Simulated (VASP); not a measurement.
# Ge3N4 (P6_3/m) in VASP: single point with PBE

Aim: the single point of Ge3N4 with PBE.

Program: VASP 6.6.1. These are calculated values, not measurements. Logs are shortened: lines on timing, memory, paths and dates and some standing lists are left out, and cuts for length are marked.

### 1 The cell of the first run

Symmetry: P6_3/m, No. 176, hexagonal system. The conventional cell has a = 7.883 Å, b = 7.883 Å, c = 3.111 Å, α = 90.00°, β = 90.00°, γ = 120.00°. Within 2.4 Å of Ge (site symmetry m) lie 4 N at 1.81 to 1.83 Å. N (site symmetry -6) has 3 Ge at 1.81 Å within 2.4 Å. Within 2.4 Å of N (site symmetry m) lie 3 Ge at 1.82 to 1.83 Å.

### 2 Single point, PBE (epitaxial xy strain -2.0%)

Input file INCAR:

```
  ALGO = Normal
  EDIFF = 1E-6
  ENCUT = 600
  GGA = PE
  GGA_COMPAT = F
  ISIF = 2
  ISMEAR = -1
  LASPH = T
  LCHARG = F
  LREAL = F
  LWAVE = F
  NBANDS = 75
  NELM = 120
  PREC = Accurate
  SIGMA = 0.02
```

Input file KPOINTS:

```
k-points
0
Gamma
  6 6 8
```

Input file POSCAR:

```
Ge3N4
1.0
    7.8830488945      0.0000000000      0.0000000000
   -3.9415244473      6.8269206019      0.0000000000
    0.0000000000      0.0000000000      3.1108566313
Ge N
6 8
Direct
    0.8328819967      0.2379944650      0.7500000000
    0.5948875317      0.8328819967      0.2500000000
    0.2379944650      0.4051124683      0.2500000000
    0.7620055350      0.5948875317      0.7500000000
    0.4051124683      0.1671180033      0.7500000000
    0.1671180033      0.7620055350      0.2500000000
    0.6666666667      0.3333333333      0.7500000000
    0.3333333333      0.6666666667      0.2500000000
    0.6704883288      0.9733080909      0.7500000000
    0.6971802379      0.6704883288      0.2500000000
    0.9733080909      0.3028197621      0.2500000000
    0.0266919091      0.6971802379      0.7500000000
    0.3295116712      0.0266919091      0.2500000000
    0.3028197621      0.3295116712      0.7500000000
```

Potentials or basis: VASP PAW PBE potentials, release 64 (Ge_d, N).

Command:

```
cat potpaw_PBE.64/Ge_d/POTCAR potpaw_PBE.64/N/POTCAR > POTCAR
mpirun -np 1 vasp_std > vasp.out
```

OUTCAR:

```text
EDIFF = 1E-6
   ENCUT = 600
   GGA = PE
   ISIF = 2
   ISMEAR = -1
   LASPH = T
   LREAL = F
   NELM = 120
   PREC = Accurate

 ion  position               nearest neighbor table
   1  0.833  0.238  0.750-   7 1.81   9 1.82  11 1.83  11 1.83
   2  0.595  0.833  0.250-   8 1.81  10 1.82   9 1.83   9 1.83
   3  0.238  0.405  0.250-   8 1.81  11 1.82  14 1.83  14 1.83
   4  0.762  0.595  0.750-   7 1.81  12 1.82  10 1.83  10 1.83
   5  0.405  0.167  0.750-   7 1.81  14 1.82  13 1.83  13 1.83
   6  0.167  0.762  0.250-   8 1.81  13 1.82  12 1.83  12 1.83
   7  0.667  0.333  0.750-   1 1.81   5 1.81   4 1.81
   8  0.333  0.667  0.250-   6 1.81   2 1.81   3 1.81
   9  0.670  0.973  0.750-   1 1.82   2 1.83   2 1.83
  10  0.697  0.670  0.250-   2 1.82   4 1.83   4 1.83
  11  0.973  0.303  0.250-   3 1.82   1 1.83   1 1.83
  12  0.027  0.697  0.750-   4 1.82   6 1.83   6 1.83
  13  0.330  0.027  0.250-   6 1.82   5 1.83   5 1.83
  14  0.303  0.330  0.750-   5 1.82   3 1.83   3 1.83

  LATTYP: Found a hexagonal cell.
 ALAT       =     7.8830488945
 C/A-ratio  =     0.3946260734

  Lattice vectors:

 A1 = (   7.8830488945,   0.0000000000,   0.0000000000)
 A2 = (  -3.9415244473,   6.8269206019,   0.0000000000)
 A3 = (   0.0000000000,   0.0000000000,   3.1108566313)

Analysis of symmetry for initial positions (statically):
=====================================================================
 Subroutine PRICEL returns:
 Original cell was already a primitive cell.

 Routine SETGRP: Setting up the symmetry group for a
 hexagonal supercell.

 Subroutine GETGRP returns: Found 12 space group operations
 (whereof  6 operations were pure point group operations)
 out of a pool of 24 trial point group operations.

The static configuration has the point symmetry S_6 .
 The point group associated with its full space group is C_6h.

Analysis of symmetry for dynamics (positions and initial velocities):
=====================================================================
 Subroutine PRICEL returns:
 Original cell was already a primitive cell.

 Routine SETGRP: Setting up the symmetry group for a
 hexagonal supercell.

 Subroutine GETGRP returns: Found 12 space group operations
 (whereof  6 operations were pure point group operations)
 out of a pool of 24 trial point group operations.

The dynamic configuration has the point symmetry S_6 .
 The point group associated with its full space group is C_6h.

 Subroutine INISYM returns: Found 12 space group operations
 (whereof  6 operations are pure point group operations),
 and found     1 'primitive' translations

----------------------------------------------------------------------------------------

                                     Primitive cell

  volume of cell :     167.4168

  direct lattice vectors                    reciprocal lattice vectors
     7.883048894  0.000000000  0.000000000     0.126854471  0.073239463  0.000000000
    -3.941524447  6.826920602  0.000000000     0.000000000  0.146478926  0.000000000
     0.000000000  0.000000000  3.110856631     0.000000000  0.000000000  0.321454865

  length of vectors
     7.883048894  7.883048895  3.110856631     0.146478926  0.146478926  0.321454865

  position of ions in fractional coordinates (direct lattice)
     0.832881997  0.237994465  0.750000000
     0.594887532  0.832881997  0.250000000
     0.237994465  0.405112468  0.250000000
     0.762005535  0.594887532  0.750000000
     0.405112468  0.167118003  0.750000000
     0.167118003  0.762005535  0.250000000
     0.666666667  0.333333333  0.750000000
     0.333333333  0.666666667  0.250000000
     0.670488329  0.973308091  0.750000000
     0.697180238  0.670488329  0.250000000
     0.973308091  0.302819762  0.250000000
     0.026691909  0.697180238  0.750000000
     0.329511671  0.026691909  0.250000000
     0.302819762  0.329511671  0.750000000

  ion indices of the primitive-cell ions
   primitive index   ion index
                 1           1
                 2           2
                 3           3
                 4           4
                 5           5
                 6           6
                 7           7
                 8           8
                 9           9
                10          10
                11          11
                12          12
                13          13
                14          14

----------------------------------------------------------------------------------------

 KPOINTS: k-points

Automatic generation of k-mesh.
 Grid dimensions read from file:
 generate k-points for:    6    6    8

 Generating k-lattice:

  Cartesian coordinates                     Fractional coordinates (reciprocal lattice)
     0.021142412  0.012206577  0.000000000     0.166666667  0.000000000  0.000000000
     0.000000000  0.024413154  0.000000000     0.000000000  0.166666667  0.000000000
     0.000000000  0.000000000  0.040181858     0.000000000  0.000000000  0.125000000

  Length of vectors
     0.024413154  0.024413154  0.040181858

  Shift w.r.t. Gamma in fractional coordinates (k-lattice)
     0.000000000  0.000000000  0.000000000

 Subroutine IBZKPT returns following result:
 ===========================================

 Found     40 irreducible k-points:

 Following reciprocal coordinates:
            Coordinates               Weight
  0.000000  0.000000  0.000000      1.000000
  0.166667  0.000000  0.000000      6.000000
  0.333333  0.000000  0.000000      6.000000
  0.500000  0.000000  0.000000      3.000000
  0.166667  0.166667  0.000000      6.000000
  0.333333  0.166667  0.000000      6.000000
[... 16 lines left out ...]
 -0.333333  0.500000 -0.250000     12.000000
  0.333333  0.333333  0.250000      4.000000
 [... further k-points ...]
   k-points           NKPTS =     40   k-points in BZ     NKDIM =     40   number of bands    NBANDS=     75
   number of dos      NEDOS =    301   number of ions     NIONS =     14
   total plane-waves  NPLWV = 114688
   dimension x,y,z NGX =    64 NGY =   64 NGZ =   28
   dimension x,y,z NGXF=   128 NGYF=  128 NGZF=   56
   ions per type =               6   8
   NGX,Y,Z   is equivalent  to a cutoff of  13.50, 13.50, 14.96 a.u.
   NGXF,Y,Z  is equivalent  to a cutoff of  26.99, 26.99, 29.93 a.u.
 SYSTEM =  unknown system
   PREC   = accura    normal or accurate (medium, high low for compatibility)
   ISTART =      0    job   : 0-new  1-cont  2-samecut
   ICHARG =      2    charge: 1-file 2-atom 10-const
   ISPIN  =      1    spin polarized calculation?
   LNONCOLLINEAR =      F non collinear calculations
   LSORBIT =      F    spin-orbit coupling
   LASPH  =      T    aspherical Exc in radial PAW
   ENCUT  =  600.0 eV  44.10 Ry    6.64 a.u.  15.74 15.74  6.21*2*pi/ulx,y,z
   NELM   =    120;   NELMIN=  2; NELMDL= -5     # of ELM steps
   EDIFF  = 0.1E-05   stopping-criterion for ELM
   LREAL  =      F    real-space projection
   EDIFFG = 0.1E-04   stopping-criterion for IOM
   NSW    =      0    number of steps for IOM
   IBRION =     -1    ionic relax: 0-MD 1-quasi-New 2-CG
   NFREE  =      0    steps in history (QN), initial steepest desc. (CG)
   ISIF   =      2    stress and relaxation
   ISYM   =      2    0-nonsym 1-usesym 2-fastsym
   POTIM  = 0.5000    time-step for ionic-motion
   TEBEG  =    0.0;   TEEND  =   0.0 temperature during run
   PSTRESS=    0.0 pullay stress
   NELECT =     124.0000    total number of electrons
   NUPDOWN=      -1.0000    fix difference up-down
   EMIN   =  10.00;   EMAX   =-10.00  energy-range for DOS
   EFERMI =   0.00;   METHOD = LEGACY
   ISMEAR =    -1;   SIGMA  =   0.02  broadening in eV -4-tet -1-fermi 0-gaus
   EFERMI_NEDOS =   21; number of points for ismear=-14 and -15
   IALGO  =     38    algorithm
   IMIX   =      4    mixing-type and parameters
     AMIX     =   0.40;   BMIX     =  1.00
     AMIX_MAG =   1.60;   BMIX_MAG =  1.00
  volume/ion in A,a.u.               =      11.96        80.70
  Fermi-wavevector in a.u.,A,eV,Ry     =   1.481207  2.799075 29.850824  2.193974
  Thomas-Fermi vector in A             =   2.595146
   LORBIT       =      0    0 simple, 1 ext, 2 COOP (PROOUT), +10 PAW based schemes
   GGA     = PE    functional components
   LHFCALC =     F    Hartree Fock is set to
   AEXX    =    0.0000 exact exchange contribution
   IVDW    =     0    specifies the selected vdW correction
   LEPSILON=     F    determine dielectric tensor
   LRPA    =     F    only Hartree local field effects (RPA)
 non-spin polarized calculation
  energy-cutoff  :      600.00
  volume of cell :      167.42
 maximum number of plane-waves:      5622
   NGX = 31   NGY = 31   NGZ = 13

 number of electron     123.9999997 magnetization

 Free energy of the ion-electron system (eV)
  ---------------------------------------------------
  ext. energy  EPLUGINS =         0.00000000
  ---------------------------------------------------
  free energy    TOTEN  =       -93.83955273 eV

  energy without entropy =      -93.83955273  energy(sigma->0) =      -93.83955273

 E-fermi :   5.7680     XC(G=0): -11.0278

 val. band max:        5.3743834169   @ k =   0.0000   0.0000   0.1250
 cond. band min:       7.8940714607   @ k =   0.0000   0.0000   0.0000
 fundamental gap:      2.5196880438
 Fermi energy:         5.7680153701

 k-point     1 :       0.0000    0.0000    0.0000
  band No.  band energies     occupation
      1     -19.0258      2.00000
      2     -19.0054      2.00000
      3     -18.9960      2.00000
      4     -18.9960      2.00000
      5     -18.9688      2.00000
      6     -18.9450      2.00000
[... 66 lines left out ...]
     73      13.3590      0.00000
     74      14.1519      0.00000
[... 1769 lines left out ...]
     73      12.7557      0.00000
     74      12.7559      0.00000

 [... further k-points ...]

 [bands above 74 left out]

------------------------ aborting loop because EDIFF is reached ----------------------------------------

  FORCE on cell =-STRESS in cart. coord.  units (eV):
  Direction    XX          YY          ZZ          XY          YZ          ZX
  --------------------------------------------------------------------------------------
  -------------------------------------------------------------------------------------
  Total       15.0625328     15.0625328      6.6800798     -0.0000018      0.0000000      0.0000000
  in kB      144.1482983    144.1482983     63.9283009     -0.0000175      0.0000000      0.0000000
  external PRESSURE =     117.4082991 kB  Pullay stress =       0.0000000 kB

 VOLUME and BASIS-vectors are now :
 -----------------------------------------------------------------------------
  energy-cutoff  :      600.00
  volume of cell :      167.42
      direct lattice vectors                 reciprocal lattice vectors
     7.883048894  0.000000000  0.000000000     0.126854471  0.073239463  0.000000000
    -3.941524447  6.826920602  0.000000000     0.000000000  0.146478926  0.000000000
     0.000000000  0.000000000  3.110856631     0.000000000  0.000000000  0.321454865

 POSITION                                       TOTAL-FORCE (eV/Angst)
 -----------------------------------------------------------------------------------
      5.62759      1.62477      2.33314         0.063266      0.051735     -0.000000
      1.40670      5.68602      0.77771        -0.013171      0.080657     -0.000000
      0.27936      2.76567      0.77771         0.076437     -0.028922     -0.000000
      3.66216      4.06125      2.33314        -0.076437      0.028922     -0.000000
      2.53482      1.14090      2.33314         0.013171     -0.080657     -0.000000
     -1.68606      5.20215      0.77771        -0.063266     -0.051735     -0.000000
      3.94152      2.27564      2.33314        -0.000000     -0.000000     -0.000000
     -0.00000      4.55128      0.77771        -0.000000     -0.000000     -0.000000
      1.44917      6.64470      2.33314        -0.007260      0.023934     -0.000000
      2.85316      4.57737      0.77771        -0.024357      0.005679     -0.000000
      6.47906      2.06733      0.77771         0.017097      0.018254      0.000000
     -2.53754      4.75959      2.33314        -0.017097     -0.018254      0.000000
      2.49235      0.18222      0.77771         0.007260     -0.023934      0.000000
      1.08836      2.24955      2.33314         0.024357     -0.005679      0.000000
 -----------------------------------------------------------------------------------
    total drift:                                0.000000     -0.000000     -0.000000

  FREE ENERGIE OF THE ION-ELECTRON SYSTEM (eV)
  ---------------------------------------------------
  free  energy   TOTEN  =       -93.8395527305 eV

  energy  without entropy=      -93.8395527304  energy(sigma->0) =      -93.83955273
```

Run time: 16 min. Hardware: 1 thread of Intel Xeon Platinum 8259CL at 2.50GHz (Skylake/Cascade Lake), shared host; peak memory 0.6 GiB.

What came out:

| Property | Result |
| --- | --- |
| Free energy | -93.8396 eV |
| Pressure | 11.7 GPa |
| Largest force | 0.082 eV/Å |
| Band gap on the k mesh | 2.52 eV (least direct gap 2.57 eV) |

Forces in eV/Å, atoms in the order of the input:
```
Ge   0.063  0.052  0.000
Ge  -0.013  0.081  0.000
Ge   0.076 -0.029  0.000
Ge  -0.076  0.029  0.000
Ge   0.013 -0.081  0.000
Ge  -0.063 -0.052  0.000
N    0.000  0.000  0.000
N    0.000  0.000  0.000
N   -0.007  0.024  0.000
N   -0.024  0.006  0.000
N    0.017  0.018  0.000
N   -0.017 -0.018  0.000
N    0.007 -0.024  0.000
N    0.024 -0.006  0.000
```

Levels at points of the mesh, in eV from the valence-band top:
| k point | band 58 | band 59 | band 60 | band 61 | band 62 | band 63 | band 64 | band 65 | band 66 | band 67 |
| --- | --- | --- | --- | --- | --- | --- | --- | --- | --- | --- |
| (0.00, 0.00, 0.00) | -0.76 | -0.76 | -0.38 | -0.30 | -0.05 | 2.52 | 3.37 | 3.61 | 3.61 | 3.81 |
| (0.50, 0.00, 0.00) | -1.18 | -0.99 | -0.43 | -0.17 | -0.10 | 3.34 | 3.61 | 3.71 | 3.72 | 4.11 |
| (0.00, 0.00, 0.50) | -1.21 | -1.21 | -1.21 | -1.21 | -1.21 | 4.77 | 4.77 | 4.77 | 4.77 | 6.43 |
| (0.50, 0.00, 0.50) | -1.52 | -1.13 | -1.13 | -0.85 | -0.85 | 4.45 | 4.45 | 5.46 | 5.46 | 6.33 |

Caveat: the cell differs from its parent crystal (epitaxial xy strain -2.0%); the stress differs along the axes, from 6 to 14 GPa.
